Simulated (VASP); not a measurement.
**SrO: relaxation of shape and atoms at fixed volume with PBE**

SrO:

```
CELL_PARAMETERS angstrom
1.76912 1.02140 9.14664
-1.76912 1.02140 9.14664
0.00000 -2.04281 9.14664
ATOMIC_POSITIONS crystal
Sr 0.50000 0.50000 0.50000
Sr 0.61233 0.61233 0.61233
Sr 0.38767 0.38767 0.38767
O 0.00000 0.00000 0.00000
O 0.77710 0.77710 0.77710
O 0.22290 0.22290 0.22290
```

```
Program                : VASP 6.6.1
Task                   : relaxation of shape and atoms at fixed volume
Functional             : PBE
Potentials or basis    : VASP PAW PBE potentials, release 64 (Sr_sv, O)
Cutoff                 : 600 eV
k mesh                 : 6 × 6 × 6
Occupations            : gaussian, width 0.02 eV
Spin                   : no spin polarisation
Dipole correction      : no
Further INCAR settings : ALGO = Normal; EDIFF = 1e-06; IBRION = 2; EDIFFG = -0.01; NSW = 50; ISIF = 4
```

```
Energy gained by relaxing    : 0.0 meV/atom
Ionic steps                  : 2
Pressure after relaxing      : 6.4 GPa
Largest force after relaxing : 0.009 eV/Å
Band gap on the k mesh       : 3.47 eV (least direct gap 3.55 eV)
```

Forces on the atoms (eV/Å):
```
Sr   0.000  0.000  0.000
Sr   0.000  0.000 -0.009
Sr   0.000  0.000  0.009
O    0.000  0.000  0.000
O    0.000  0.000  0.006
O    0.000  0.000 -0.006
```

The path:
| step | energy change (eV) | largest force (eV/Å) | pressure (GPa) | volume (Å³) |
| --- | --- | --- | --- | --- |
| 1 | 0.0000 | 0.0218 | 6.43 | 99.17 |
| 2 | -0.0002 | 0.0095 | 6.42 | 99.17 |

Final structure:
```cif
data_structure
_symmetry_space_group_name_H-M 'P 1'
_symmetry_Int_Tables_number 1
_cell_length_a 9.3833
_cell_length_b 9.3833
_cell_length_c 9.3833
_cell_angle_alpha 21.721
_cell_angle_beta 21.721
_cell_angle_gamma 21.721
_cell_volume 99.17
loop_
_atom_site_label
_atom_site_type_symbol
_atom_site_fract_x
_atom_site_fract_y
_atom_site_fract_z
_atom_site_occupancy
Sr1 Sr 0.50000 0.50000 0.50000 1
Sr2 Sr 0.61229 0.61229 0.61229 1
Sr3 Sr 0.38771 0.38771 0.38771 1
O1 O 0.00000 0.00000 0.00000 1
O2 O 0.77710 0.77710 0.77710 1
O3 O 0.22290 0.22290 0.22290 1
```

Levels at points of the mesh, in eV from the valence-band top:
| k point | band 22 | band 23 | band 24 | band 25 | band 26 | band 27 |
| --- | --- | --- | --- | --- | --- | --- |
| (0.00, 0.00, 0.00) | -0.12 | 0.00 | 0.00 | 3.88 | 4.71 | 6.00 |
| (0.50, 0.00, 0.00) | -0.49 | -0.46 | -0.28 | 3.90 | 4.47 | 6.23 |
| (0.50, 0.50, 0.00) | -0.48 | -0.22 | -0.08 | 3.47 | 5.28 | 5.87 |
| (0.50, 0.50, 0.50) | -0.41 | -0.22 | -0.22 | 4.44 | 5.08 | 5.55 |

Wall time 26 min on 1 thread of Intel(R) Xeon(R) Platinum 8488C (Sapphire Rapids), with other jobs on the host, peak memory 1 GiB.

A k mesh can miss the band edges.
